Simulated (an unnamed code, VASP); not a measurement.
## CdTeH2: VASP beside the unnamed code

```xyz
4
Lattice="4.6795 0.0000 0.0000 -2.3398 4.0526 0.0000 0.0000 0.0000 18.5299" Properties=species:S:1:pos:R:3 pbc="T T T"
Cd    0.0000    2.7017    4.5299
Te    2.3398    1.3509    4.0000
H    -0.3979    0.2298    8.1299
H     0.3979   -0.2298    8.1299
```

Alike in both runs: task single point; functional PBE; dispersion D3(BJ); k mesh 6 × 6 × 1; occupations gaussian, width 0.05 eV; no spin polarisation.

|  | VASP | unnamed code |
| --- | --- | --- |
| version | VASP 6.6.1 | unnamed code |
| potentials or method | VASP PAW PBE potentials, release 64 (Cd, Te, H), cutoff 400 eV | scalar-relativistic, plane waves, PAW |
| valence electrons in the cell | 20 | 38 |

The unnamed code gave:

```
gap on the k mesh at the Fermi level (eV) : 1.29
least direct gap on the mesh (eV)         : 1.29
rms of the force components (eV/Å)        : 1.405
```

Q: Estimate VASP's values.

A: gap on the k mesh at the Fermi level (eV): 1.28; least direct gap on the mesh (eV): 1.28; rms of the force components (eV/Å): 1.387.

Atom by atom the forces differ by 0.017 eV/Å (rms over components). VASP's potentials hold 20 valence electrons a cell and the unnamed code's 38, so a difference there can come from the potentials and not from the codes. The unnamed code's warnings: xc potential rough in thin density.

Spin-orbit coupling is off throughout.

Cost of the runs:

|  | VASP | unnamed code |
| --- | --- | --- |
| wall time | not given | 13 s |
| run on | 1 core | 1 thread |
| processor | AMD EPYC 9R45 (Zen 5) | Intel Xeon Platinum 8259CL (Skylake/Cascade Lake) |
| launch command | `mpirun -np 1 vasp_std > vasp.out` | `dft run input.yaml --threads 1 --pin off --max-ram 3072MiB --backend cpu --events-out ev --progress --plain --runs-dir out` |

Each run was timed once on a shared host, so it is rough. A run may also have computed things that aren't shown. The unnamed code was a development build. These times show the scale of the cost.
